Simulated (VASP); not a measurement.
The system is Li2Se.

```
Se Li
1.0
     0.00000    2.99352    2.99352
     2.99352    0.00000    2.99352
     2.99352    2.99352    0.00000
Se Li
1 2
Direct
  0.00000 0.00000 0.00000
  0.25000 0.25000 0.25000
  0.75000 0.75000 0.75000
```

Base run:

| Property | Result |
| --- | --- |
| Program | VASP 6.6.1 |
| Functional | PBE |
| Potentials or basis | VASP PAW PBE potentials, release 64 (Se, Li_sv) |
| Cutoff | 750 eV |
| k mesh | 6 × 6 × 6 |
| Occupations | gaussian, width 0.01 eV |
| Spin | no spin polarisation |

Its results: band gap on the k mesh 2.97 eV (least direct gap 3.42 eV); pressure 0.3 GPa.

Problem. The run is repeated on the same cell with these changes: dispersion from none to D4. What comes out?

Solution. Band gap on the k mesh 2.97 eV (least direct gap 3.42 eV); pressure -0.9 GPa.

Dispersion adds attraction, which lowers the pressure at fixed volume and, as a term added to the energy, leaves the levels alone.

Caveats: the structure was generated, so it needn't be the stable form of Li2Se.

A k mesh can miss the band edges.

Wall time of the runs with 3 atoms in the input: PBE single point, 46 s; PBE+D4 single point, 49 s. They ran on one MPI rank of Intel Xeon 8259CL. Launch command: `mpirun -np 1 vasp_std > vasp.out`. The times give a sense of scale, and aren't a controlled comparison. The hosts were shared with other jobs, which can slow a run.
